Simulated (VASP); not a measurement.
# GaSb (F-43m) in VASP: further runs

Runs on GaSb. Level: PBEsol. Tasks: relaxation of cell and atoms.

Program: VASP 6.6.1. These are calculated values, not measurements. Logs are shortened: lines on timing, memory, paths and dates and some standing lists are left out, and cuts for length are marked.

## 1. The cell of the first run

Symmetry: F-43m, No. 216, cubic system. The conventional cell has a = 6.118 Å, b = 6.118 Å, c = 6.118 Å, α = 90.00°, β = 90.00°, γ = 90.00°. Within 3.5 Å of Ga (site symmetry -43m) lie 4 Sb at 2.65 Å. Within 3.5 Å of Sb (site symmetry -43m) lie 4 Ga at 2.65 Å.

## 2. Relaxation of cell and atoms, PBEsol

Contents of INCAR:

```
ALGO = Normal
EDIFF = 1E-7
EDIFFG = -0.02
ENCUT = 500
GGA = PS
GGA_COMPAT = F
IBRION = 2
ISIF = 3
ISMEAR = 0
LASPH = T
LCHARG = F
LREAL = F
LWAVE = F
NELM = 120
NELMIN = 4
NSW = 80
PREC = Accurate
SIGMA = 0.02
```

Contents of KPOINTS:

```
k-points
0
Gamma
  6 6 6
```

Contents of POSCAR:

```
GaSb
1.0
    0.0000000000      3.0590000000      3.0590000000
    3.0590000000      0.0000000000      3.0590000000
    3.0590000000      3.0590000000      0.0000000000
Ga Sb
1 1
Direct
    0.0000000000      0.0000000000      0.0000000000
    0.2500000000      0.2500000000      0.2500000000
```

Potentials or basis: VASP PAW PBE potentials, release 64 (Ga_d, Sb).

Started as:

```bash
cat potpaw_PBE.64/Ga_d/POTCAR potpaw_PBE.64/Sb/POTCAR > POTCAR
mpirun -np 1 vasp_std > vasp.out
```

OUTCAR:

```text
EDIFF = 1E-7
   EDIFFG = -0.02
   ENCUT = 500
   GGA = PS
   IBRION = 2
   ISIF = 3
   ISMEAR = 0
   LASPH = T
   LREAL = F
   NELM = 120
   NELMIN = 4
   NSW = 80
   PREC = Accurate

 ion  position               nearest neighbor table
   1  0.000  0.000  0.000-   2 2.65   2 2.65   2 2.65   2 2.65
   2  0.250  0.250  0.250-   1 2.65   1 2.65   1 2.65   1 2.65

  LATTYP: Found a face centered cubic cell.
 ALAT       =     6.1180000000

  Lattice vectors:

 A1 = (   0.0000000000,   3.0590000000,   3.0590000000)
 A2 = (   3.0590000000,   0.0000000000,   3.0590000000)
 A3 = (   3.0590000000,   3.0590000000,   0.0000000000)

Analysis of symmetry for initial positions (statically):
=====================================================================
 Subroutine PRICEL returns:
 Original cell was already a primitive cell.

 Routine SETGRP: Setting up the symmetry group for a
 face centered cubic supercell.

 Subroutine GETGRP returns: Found 24 space group operations
 (whereof 24 operations were pure point group operations)
 out of a pool of 48 trial point group operations.

The static configuration has the point symmetry T_d .

Analysis of symmetry for dynamics (positions and initial velocities):
=====================================================================
 Subroutine PRICEL returns:
 Original cell was already a primitive cell.

 Routine SETGRP: Setting up the symmetry group for a
 face centered cubic supercell.

 Subroutine GETGRP returns: Found 24 space group operations
 (whereof 24 operations were pure point group operations)
 out of a pool of 48 trial point group operations.

The dynamic configuration has the point symmetry T_d .

 Subroutine INISYM returns: Found 24 space group operations
 (whereof 24 operations are pure point group operations),
 and found     1 'primitive' translations

----------------------------------------------------------------------------------------

                                     Primitive cell

  volume of cell :      57.2491

  direct lattice vectors                    reciprocal lattice vectors
     0.000000000  3.059000000  3.059000000    -0.163452109  0.163452109  0.163452109
     3.059000000  0.000000000  3.059000000     0.163452109 -0.163452109  0.163452109
     3.059000000  3.059000000  0.000000000     0.163452109  0.163452109 -0.163452109

  length of vectors
     4.326079287  4.326079287  4.326079287     0.283107357  0.283107357  0.283107357

  position of ions in fractional coordinates (direct lattice)
     0.000000000  0.000000000  0.000000000
     0.250000000  0.250000000  0.250000000

  ion indices of the primitive-cell ions
   primitive index   ion index
                 1           1
                 2           2

----------------------------------------------------------------------------------------

 KPOINTS: k-points

Automatic generation of k-mesh.
 Grid dimensions read from file:
 generate k-points for:    6    6    6

 Generating k-lattice:

  Cartesian coordinates                     Fractional coordinates (reciprocal lattice)
    -0.027242018  0.027242018  0.027242018     0.166666667  0.000000000  0.000000000
     0.027242018 -0.027242018  0.027242018     0.000000000  0.166666667  0.000000000
     0.027242018  0.027242018 -0.027242018     0.000000000  0.000000000  0.166666667

  Length of vectors
     0.047184559  0.047184559  0.047184559

  Shift w.r.t. Gamma in fractional coordinates (k-lattice)
     0.000000000  0.000000000  0.000000000

 Subroutine IBZKPT returns following result:
 ===========================================

 Found     16 irreducible k-points:

 Following reciprocal coordinates:
            Coordinates               Weight
  0.000000  0.000000  0.000000      1.000000
  0.166667  0.000000  0.000000      8.000000
  0.333333  0.000000  0.000000      8.000000
  0.500000  0.000000  0.000000      4.000000
  0.166667  0.166667  0.000000      6.000000
  0.333333  0.166667  0.000000     24.000000
[... 8 lines left out ...]
 -0.333333  0.333333  0.166667     24.000000
 -0.333333  0.500000  0.166667     12.000000
   k-points           NKPTS =     16   k-points in BZ     NKDIM =     16   number of bands    NBANDS=     13
   number of dos      NEDOS =    301   number of ions     NIONS =      2
   total plane-waves  NPLWV =  32768
   dimension x,y,z NGX =    32 NGY =   32 NGZ =   32
   dimension x,y,z NGXF=    64 NGYF=   64 NGZF=   64
   ions per type =               1   1
   NGX,Y,Z   is equivalent  to a cutoff of  12.30, 12.30, 12.30 a.u.
   NGXF,Y,Z  is equivalent  to a cutoff of  24.59, 24.59, 24.59 a.u.
 SYSTEM =  unknown system
   PREC   = accura    normal or accurate (medium, high low for compatibility)
   ISTART =      0    job   : 0-new  1-cont  2-samecut
   ICHARG =      2    charge: 1-file 2-atom 10-const
   ISPIN  =      1    spin polarized calculation?
   LNONCOLLINEAR =      F non collinear calculations
   LSORBIT =      F    spin-orbit coupling
   LASPH  =      T    aspherical Exc in radial PAW
   ENCUT  =  500.0 eV  36.75 Ry    6.06 a.u.   7.89  7.89  7.89*2*pi/ulx,y,z
   NELM   =    120;   NELMIN=  4; NELMDL= -5     # of ELM steps
   EDIFF  = 0.1E-06   stopping-criterion for ELM
   LREAL  =      F    real-space projection
   EDIFFG = -.2E-01   stopping-criterion for IOM
   NSW    =     80    number of steps for IOM
   IBRION =      2    ionic relax: 0-MD 1-quasi-New 2-CG
   NFREE  =      1    steps in history (QN), initial steepest desc. (CG)
   ISIF   =      3    stress and relaxation
   ISYM   =      2    0-nonsym 1-usesym 2-fastsym
   POTIM  = 0.5000    time-step for ionic-motion
   TEBEG  =    0.0;   TEEND  =   0.0 temperature during run
   PSTRESS=    0.0 pullay stress
   NELECT =      18.0000    total number of electrons
   NUPDOWN=      -1.0000    fix difference up-down
   EMIN   =  10.00;   EMAX   =-10.00  energy-range for DOS
   EFERMI =   0.00;   METHOD = LEGACY
   ISMEAR =     0;   SIGMA  =   0.02  broadening in eV -4-tet -1-fermi 0-gaus
   EFERMI_NEDOS =   21; number of points for ismear=-14 and -15
   IALGO  =     38    algorithm
   IMIX   =      4    mixing-type and parameters
     AMIX     =   0.40;   BMIX     =  1.00
     AMIX_MAG =   1.60;   BMIX_MAG =  1.00
  volume/ion in A,a.u.               =      28.62       193.17
  Fermi-wavevector in a.u.,A,eV,Ry     =   1.113208  2.103657 16.860766  1.239231
  Thomas-Fermi vector in A             =   2.249790
   LORBIT       =      0    0 simple, 1 ext, 2 COOP (PROOUT), +10 PAW based schemes
   GGA     = PS    functional components
   LHFCALC =     F    Hartree Fock is set to
   AEXX    =    0.0000 exact exchange contribution
   IVDW    =     0    specifies the selected vdW correction
   LEPSILON=     F    determine dielectric tensor
   LRPA    =     F    only Hartree local field effects (RPA)
 conjugate gradient relaxation of ions
 non-spin polarized calculation
 Gauss-broadening in eV      SIGMA  =   0.02
  energy-cutoff  :      500.00
  volume of cell :       57.25
 maximum number of plane-waves:      1464
   NGX = 15   NGY = 15   NGZ = 15

 number of electron      17.9999986 magnetization

 Free energy of the ion-electron system (eV)
  ---------------------------------------------------
  ext. energy  EPLUGINS =         0.00000000
  ---------------------------------------------------
  free energy    TOTEN  =        -8.12177038 eV

  energy without entropy =       -8.12161069  energy(sigma->0) =       -8.12169053

 E-fermi :   4.7467     XC(G=0):  -9.2617

 val. band max:        4.7392728076   @ k =   0.0000   0.0000   0.0000
 cond. band min:       5.0834400624   @ k =   0.5000   0.0000   0.0000
 fundamental gap:      0.3441672548
 Fermi energy:         4.7467044072

 k-point     1 :       0.0000    0.0000    0.0000
  band No.  band energies     occupation
      1     -10.2639      2.00000
      2     -10.2639      2.00000
      3     -10.2639      2.00000
      4     -10.2138      2.00000
      5     -10.2138      2.00000
      6      -6.7649      2.00000
      7       4.7287      1.79770
      8       4.7393      1.40077
      9       4.7393      1.40077
     10       4.7393      1.40076
     11       7.4919      0.00000
     12       7.4919      0.00000
     13       7.4919      0.00000

 k-point     2 :       0.1667    0.0000    0.0000
  band No.  band energies     occupation
      1     -10.2712      2.00000
      2     -10.2608      2.00000
      3     -10.2608      2.00000
      4     -10.2141      2.00000
      5     -10.2141      2.00000
      6      -6.4822      2.00000
      7       2.0125      2.00000
      8       4.3338      2.00000
      9       4.3338      2.00000
     10       5.7092      0.00000
     11       8.0352      0.00000
     12       8.0352      0.00000
     13       8.6396      0.00000

 k-point     3 :       0.3333    0.0000    0.0000
  band No.  band energies     occupation
      1     -10.2853      2.00000
      2     -10.2554      2.00000
      3     -10.2554      2.00000
      4     -10.2140      2.00000
      5     -10.2140      2.00000
      6      -5.7278      2.00000
      7      -0.4644      2.00000
      8       3.7888      2.00000
      9       3.7888      2.00000
     10       5.2765      0.00000
     11       8.4752      0.00000
     12       8.4752      0.00000
     13      11.0922      0.00000
[... 177 lines left out ...]
 k-point    15 :      -0.3333    0.3333    0.1667
  band No.  band energies     occupation
      1     -10.3001      2.00000
      2     -10.2486      2.00000
      3     -10.2438      2.00000
      4     -10.2185      2.00000
      5     -10.2135      2.00000
      6      -4.5501      2.00000
      7      -1.7249      2.00000
      8       1.2490      2.00000
      9       2.3536      2.00000
     10       7.5325      0.00000
     11       8.2945      0.00000
     12      10.1032      0.00000
     13      10.5804      0.00000

 k-point    16 :      -0.3333    0.5000    0.1667
  band No.  band energies     occupation
      1     -10.3048      2.00000
      2     -10.2449      2.00000
      3     -10.2404      2.00000
      4     -10.2218      2.00000
      5     -10.2120      2.00000
      6      -4.2676      2.00000
      7      -1.9981      2.00000
      8       1.5265      2.00000
      9       1.6994      2.00000
     10       7.2524      0.00000
     11       7.4957      0.00000
     12      10.7536      0.00000
     13      10.8083      0.00000

------------------------ aborting loop because EDIFF is reached ----------------------------------------

  FORCE on cell =-STRESS in cart. coord.  units (eV):
  Direction    XX          YY          ZZ          XY          YZ          ZX
  --------------------------------------------------------------------------------------
  -------------------------------------------------------------------------------------
  Total        0.0091247      0.0091247      0.0091247      0.0000000     -0.0000000      0.0000000
  in kB        0.2553640      0.2553640      0.2553640      0.0000000     -0.0000000      0.0000000
  external PRESSURE =       0.2553640 kB  Pullay stress =       0.0000000 kB

 VOLUME and BASIS-vectors are now :
 -----------------------------------------------------------------------------
  energy-cutoff  :      500.00
  volume of cell :       57.25
      direct lattice vectors                 reciprocal lattice vectors
     0.000000000  3.059000000  3.059000000    -0.163452109  0.163452109  0.163452109
     3.059000000  0.000000000  3.059000000     0.163452109 -0.163452109  0.163452109
     3.059000000  3.059000000  0.000000000     0.163452109  0.163452109 -0.163452109

 POSITION                                       TOTAL-FORCE (eV/Angst)
 -----------------------------------------------------------------------------------
      0.00000      0.00000      0.00000        -0.000000     -0.000000      0.000000
      1.52950      1.52950      1.52950         0.000000      0.000000     -0.000000
 -----------------------------------------------------------------------------------
    total drift:                                0.000000      0.000000      0.000000

  FREE ENERGIE OF THE ION-ELECTRON SYSTEM (eV)
  ---------------------------------------------------
  free  energy   TOTEN  =        -8.1217703750 eV

  energy  without entropy=       -8.1216106940  energy(sigma->0) =       -8.12169053

 reached required accuracy - stopping structural energy minimisation
```

Wall time 11 s (1 thread of Intel Xeon 8481C, shared host); peak memory 0.18 GiB.

What came out:

| Quantity | Value |
| --- | --- |
| Free energy | -8.1218 eV |
| Pressure after relaxing | 0.0 GPa |
| Band gap on the k mesh | zero (filled and empty bands touch) |

Final structure:
```
Ga Sb
1.0
     0.00000    3.05900    3.05900
     3.05900    0.00000    3.05900
     3.05900    3.05900    0.00000
Ga Sb
1 1
Direct
  0.00000 0.00000 0.00000
  0.25000 0.25000 0.25000
```

Levels at points of the mesh, in eV from the Fermi level:
| k point | band 7 | band 8 | band 9 | band 10 | band 11 | band 12 |
| --- | --- | --- | --- | --- | --- | --- |
| (0.00, 0.00, 0.00) | -0.02 | -0.01 | -0.01 | -0.01 | 2.75 | 2.75 |
| (0.50, 0.00, 0.00) | -6.41 | -1.17 | -1.17 | 0.34 | 3.70 | 3.70 |
| (0.50, 0.50, 0.00) | -6.84 | -2.60 | -2.60 | 0.83 | 1.15 | 8.66 |

Caveat: the relaxation stopped at its first step, so nothing moved; semilocal functionals underestimate gaps, and a narrow one can read as zero; the PAW data sets were made with another functional, which shifts forces and pressure a little; spin-orbit coupling is left out, which moves the levels of the heavy elements.

## 3. Relaxation of cell and atoms, PBEsol, target pressure 2 GPa, at which the enthalpy is minimised

Contents of INCAR:

```
SYSTEM = GaSb
PREC = Accurate ; ENCUT = 500
EDIFF = 1E-7 ; ISMEAR = 0
SIGMA = 0.02 ; LREAL = .FALSE.
LASPH = .TRUE. ; NELM = 120
ALGO = Normal ; ISIF = 3
LWAVE = .FALSE. ; LCHARG = .FALSE.
GGA = PS ; IBRION = 2
NSW = 80 ; EDIFFG = -0.02
PSTRESS = 20.0 ; GGA_COMPAT = .FALSE.
NELMIN = 4
```

Contents of KPOINTS:

```
regular mesh
0
G
  6 6 6
  0 0 0
```

POSCAR is that of step 2.

Potentials or basis: VASP PAW PBE potentials, release 64 (Ga_d, Sb).

Started as:

```bash
cat potpaw_PBE.64/Ga_d/POTCAR potpaw_PBE.64/Sb/POTCAR > POTCAR
mpirun -np 1 vasp_std > vasp.out
```

OUTCAR:

```text
SYSTEM = GaSb
   PREC = Accurate
   ENCUT = 500
   EDIFF = 1E-7
   ISMEAR = 0
   LREAL = .FALSE.
   LASPH = .TRUE.
   NELM = 120
   ISIF = 3
   GGA = PS
   IBRION = 2
   NSW = 80
   EDIFFG = -0.02
   PSTRESS = 20.0
   NELMIN = 4

 ion  position               nearest neighbor table
   1  0.000  0.000  0.000-   2 2.65   2 2.65   2 2.65   2 2.65
   2  0.250  0.250  0.250-   1 2.65   1 2.65   1 2.65   1 2.65

  LATTYP: Found a face centered cubic cell.
 ALAT       =     6.1180000000

  Lattice vectors:

 A1 = (   0.0000000000,   3.0590000000,   3.0590000000)
 A2 = (   3.0590000000,   0.0000000000,   3.0590000000)
 A3 = (   3.0590000000,   3.0590000000,   0.0000000000)

Analysis of symmetry for initial positions (statically):
[... 172 lines left out ...]
  -------------------------------------------------------------------------------------
  Total        0.0091247      0.0091247      0.0091247      0.0000000     -0.0000000      0.0000000
  in kB        0.2553640      0.2553640      0.2553640      0.0000000     -0.0000000      0.0000000
  external PRESSURE =     -19.7446360 kB  Pullay stress =      20.0000000 kB
[... 63 lines left out ...]
--------------------------------------- Ionic step        3  -------------------------------------------

 number of electron      17.9999992 magnetization

 Free energy of the ion-electron system (eV)
  ---------------------------------------------------
  ext. energy  EPLUGINS =         0.00000000
  ---------------------------------------------------
  free energy    TOTEN  =        -8.10923720 eV

  energy without entropy =       -8.10923720  energy(sigma->0) =       -8.10923720

 E-fermi :   5.2246     XC(G=0):  -9.4301

 val. band max:        5.1402563261   @ k =   0.0000   0.0000   0.0000
 cond. band min:       5.4053101170   @ k =   0.0000   0.0000   0.0000
 fundamental gap:      0.2650537909
 Fermi energy:         5.2246324971

 k-point     1 :       0.0000    0.0000    0.0000
  band No.  band energies     occupation
      1      -9.9502      2.00000
      2      -9.9502      2.00000
      3      -9.9502      2.00000
      4      -9.8939      2.00000
      5      -9.8939      2.00000
      6      -6.6392      2.00000
      7       5.1403      2.00000
      8       5.1403      2.00000
      9       5.1403      2.00000
     10       5.4053      0.00000
     11       7.8799      0.00000
     12       7.8799      0.00000
     13       7.8799      0.00000
[... 271 lines left out ...]
  energy  without entropy=       -8.1092372021  energy(sigma->0) =       -8.10923720

  enthalpy is  TOTEN    =        -7.4215568349 eV   P V=        0.6876803672

 reached required accuracy - stopping structural energy minimisation
```

Run time: 32 s. Hardware: 1 thread of Intel Xeon 8481C, shared host; peak memory 0.19 GiB.

What came out:

```
Free energy                                                : -8.1092 eV
Relaxed volume                                             : 27.54 Å³/atom
Relaxed cell                                               : a = 4.271 Å, b = 4.271 Å, c = 4.271 Å, α = 60.00°, β = 60.00°, γ = 60.00°
Space group after relaxing (to 0.1 Å)                      : F-43m (No. 216)
Energy change on relaxing (the run minimises the enthalpy) : +6.3 meV/atom
Ionic steps                                                : 3
Pressure after relaxing                                    : 2.0 GPa
Band gap on the k mesh                                     : 0.27 eV
```

Step by step:
```csv
step,energy change (eV),largest force (eV/Å),pressure (GPa),volume (Å³)
1,0.0000,0.0000,0.03,57.25
2,0.0234,0.0000,2.87,54.38
3,0.0125,0.0000,2.05,55.09
```

Final structure:
```yaml
crystal:
  lattice:
    - [0.00000, 3.02004, 3.02004]
    - [3.02004, 0.00000, 3.02004]
    - [3.02004, 3.02004, 0.00000]
  atoms:
    - { symbol: Ga, position: [0.00000, 0.00000, 0.00000] }
    - { symbol: Sb, position: [0.25000, 0.25000, 0.25000] }
```

Levels at points of the mesh, in eV from the valence-band top:
| k point | band 5 | band 6 | band 7 | band 8 | band 9 | band 10 | band 11 | band 12 | band 13 |
| --- | --- | --- | --- | --- | --- | --- | --- | --- | --- |
| (0.00, 0.00, 0.00) | -15.03 | -11.78 | 0.00 | 0.00 | 0.00 | 0.27 | 2.74 | 2.74 | 2.74 |
| (0.50, 0.00, 0.00) | -15.03 | -10.05 | -6.60 | -1.22 | -1.22 | 0.42 | 3.71 | 3.71 | 6.29 |
| (0.50, 0.50, 0.00) | -15.03 | -9.16 | -7.02 | -2.73 | -2.73 | 0.79 | 1.08 | 8.92 | 8.92 |

Caveat: the cell is relaxed towards a set pressure, so the run minimises the enthalpy, not the energy; semilocal functionals underestimate gaps, and a narrow one can read as zero; the PAW data sets were made with another functional, which shifts forces and pressure a little; spin-orbit coupling is left out, which moves the levels of the heavy elements.

The gap in the log of VASP goes by the Fermi energy; the results here count the filled bands.